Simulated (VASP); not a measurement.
Runs of VASP 6.6.1 on CoO. The structure is that of space group Fm-3m (No. 225), or close to it. The cells are those of the table. 

| cell | gap on the mesh (eV) | pressure (GPa) | moment (μB) |
| --- | --- | --- | --- |
| a = 3.034 Å, angles 60.0°, 2 atoms | none | (b) | 2.96 |
| a = 3.063 Å, angles 60.0°, 2 atoms | none | -9.5 | 2.99 |
| a = 3.004 Å, angles 60.0°, 2 atoms | none | -0.6 | (a) |
| a = 3.014 Å, angles 60.0°, 2 atoms | none | -2.2 | 2.92 |
| a = 2.911 Å, angles 60.0°, 2 atoms | none | 16.5 | 2.48 |

Alike in all rows: task single point; level PBE; potentials or basis VASP PAW PBE potentials, release 64 (Co, O); spin collinear, ferromagnetic start; k mesh 16 × 16 × 16; cutoff (eV) 520; smearing gaussian 0.1 eV.

Fill in the values left out.

(a) 2.89; (b) -5.3.

Caveats: a cell with one magnetic atom can't hold antiferromagnetic order, which such compounds often take; semilocal functionals often make such compounds metallic where correlation or magnetic order opens a gap, which also shifts bond lengths; the cell stands under tension (at least some runs); the cell stands under pressure (at least some runs).

A gap of «none» marks levels without a gap at the run's occupations.

Timing: 5 timed runs behind this (PBE single point; inputs of 2 atoms) took 35 to 43 s of wall time each (median 40 s), on one MPI rank of Intel Xeon 6975P-C (Granite Rapids). Launch command: `mpirun -np 1 vasp_std > vasp.out`. The hosts were shared with other jobs, which can slow a run.
